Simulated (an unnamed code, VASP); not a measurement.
Ga3Sb2As in VASP and in the unnamed code

```
Ga Sb As
1.0
     4.27536    0.00000    0.00000
    -2.13768    3.70257    0.00000
     0.00000    0.00000   21.13521
Ga Sb As
6 4 2
Direct
  0.33333 0.66667 0.33941
  0.33333 0.66667 0.66693
  0.33333 0.66667 0.99391
  0.66667 0.33333 0.16693
  0.66667 0.33333 0.49391
  0.66667 0.33333 0.83941
  0.33333 0.66667 0.12184
  0.33333 0.66667 0.79401
  0.66667 0.33333 0.29401
  0.66667 0.33333 0.62184
  0.33333 0.66667 0.45789
  0.66667 0.33333 0.95790
```

Alike in both runs: task single point; functional PBE; k mesh 6 × 6 × 1; occupations gaussian, width 0.1 eV; no spin polarisation.

|  | VASP | unnamed code |
| --- | --- | --- |
| version | VASP 6.6.1 | unnamed code |
| potentials or method | VASP PAW PBE potentials, release 64 (Ga_d, Sb, As) | scalar-relativistic, plane waves, PAW |
| plane-wave cutoff (eV) | 520 | 420 |
| valence electrons in the cell | 108 | 168 |

```tsv
	VASP	unnamed code	unnamed code less VASP
gap on the k mesh at the Fermi level (eV)	0.20	0.20	-0.006
least direct gap on the mesh (eV)	0.20	0.20	-0.006
pressure (GPa)	0.2	0.1	-0.09
traceless stress, the component that is largest in VASP (GPa)	-0.11	-0.11	-0.003
rms of the force components (eV/Å)	0.029	0.029	-0.0001
```

Atom by atom the forces differ by 0.001 eV/Å (rms over components). VASP's potentials hold 108 valence electrons a cell and the unnamed code's 168, so a difference there can come from the potentials and not from the codes.

Spin-orbit coupling is off throughout.

How long it took:

|  | VASP | unnamed code |
| --- | --- | --- |
| wall time | not given | 7.1 s |
| run on | 1 core | 4 threads |
| processor | Intel Xeon Platinum 8259CL (Skylake/Cascade Lake) | AMD EPYC 7R43 (Zen 3) |
| launch command | `mpirun -np 1 vasp_std > vasp.out` | `dft run input.yaml --threads 4 --pin off --max-ram 8192MiB --backend cpu --events-out ev --progress --plain --runs-dir out` |

Each run was timed once on a shared host, so it is rough. A time includes anything else that the run computed. The unnamed code was a development build.
